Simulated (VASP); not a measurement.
Write the native input for VASP 6.6.1 that does the following.

- Task: single point
- Functional: PBE
- Dispersion: D3(BJ)
- Potentials or basis: VASP PAW PBE potentials, release 64 (Mo_sv)
- Cutoff: 500 eV
- k mesh: 18 × 18 × 18
- Occupations: gaussian, width 0.1 eV
- Spin: no spin polarisation
- Dipole correction: no
- Further INCAR settings: ALGO = Normal; EDIFF = 1e-06; NBANDS = 13

The structure of Mo lies in POSCAR:

```
Mo
1.0
   -1.5651315716      1.5651315716      1.5651315716
    1.5651315716     -1.5651315716      1.5651315716
    1.5651315716      1.5651315716     -1.5651315716
Mo
1
Direct
    0.0000000000      0.0000000000      0.0000000000
```

One way to write it, as run:

INCAR

```
PREC     = Accurate       # precision mode
ENCUT    = 500            # plane-wave cutoff, eV
EDIFF    = 1E-6           # SCF threshold, eV
ISMEAR   = 0              # smearing method
SIGMA    = 0.1            # smearing width, eV
LREAL    = False          # projectors in reciprocal space
LASPH    = True           # aspherical terms in the spheres
NELM     = 120            # most SCF steps
ALGO     = Normal         # electronic algorithm
ISIF     = 2              # what is computed and relaxed
LWAVE    = False          # write WAVECAR
LCHARG   = True           # write CHGCAR
GGA      = PE             # functional
IVDW     = 12             # dispersion correction
LELF     = True           # ELF
LVHAR    = True         
NBANDS   = 13             # bands
GGA_COMPAT= False
```

KPOINTS

```
regular mesh
0
Gamma
  18 18 18
```

Potentials or basis: VASP PAW PBE potentials, release 64 (Mo_sv).

Launch:

```console
$ cat potpaw_PBE.64/Mo_sv/POTCAR > POTCAR
$ mpirun -np 1 vasp_std > vasp.out
```

It gave:

The pressure is 0.6 GPa, the band gap on the k mesh is zero (bands 7 and 8 overlap by 5.49 eV) and the dispersion energy per atom is -0.728 eV.

It took 21 s on 1 thread of Intel(R) Xeon(R) Processor (Emerald Rapids), on a shared host, peak memory 0.16 GiB.
